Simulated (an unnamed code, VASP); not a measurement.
VHg2 in VASP and in the unnamed code

```
Hg V
1.0
    -5.16848    0.00000    0.00000
     0.00000    0.00000    5.30751
     0.00000    4.67966    2.65376
Hg V
4 2
Cartesian
  -2.5842 1.5911 5.3075
  -2.5842 3.0886 2.6538
  0.0000 1.5911 2.9722
  0.0000 3.0886 5.6260
  0.0000 0.0000 0.3185
  -2.5842 0.0000 2.6538
```

Alike in both runs: task single point; functional r2SCAN; k mesh 4 × 4 × 4; no spin polarisation.

|  | VASP | unnamed code |
| --- | --- | --- |
| version | VASP 6.6.1 | unnamed code |
| potentials or method | VASP PAW PBE potentials, release 64 (Hg, V_sv) | PAW plane waves |
| plane-wave cutoff (eV) | 520 | 500 |
| occupations | fermi-dirac, width 0.1 eV | fermi-dirac |
| valence electrons in the cell | 74 | 106 |

```tsv
	VASP	unnamed code	unnamed code less VASP
gap on the k mesh at the Fermi level (eV)	none	none	-
pressure (GPa)	-8.8	-9.3	-0.51
traceless stress, the component that is largest in VASP (GPa)	1.95	1.93	-0.013
rms of the force components (eV/Å)	0.280	0.272	-0.0082
```

VASP's potentials were made for PBE, not for r2SCAN. Atom by atom the forces differ by 0.011 eV/Å (rms over components). A gap of «none» marks a metal or a gap that the smearing closes. VASP's potentials hold 74 valence electrons a cell and the unnamed code's 106, so a difference there can come from the potentials and not from the codes.

Neither program's run includes spin-orbit coupling.

Cost of the runs:

- unnamed code: 14 s of wall time on 1 thread of an Intel Xeon 6975P-C (Granite Rapids), started by `dft run input.yaml --threads 1 --pin off --max-ram 2560MiB --backend cpu --events-out ev --progress --plain --runs-dir out`.

Each time is that of a single run on a host shared with other jobs, which can slow it. A run may also have computed things that aren't shown. The unnamed code was a development build. These times show the scale of the cost.
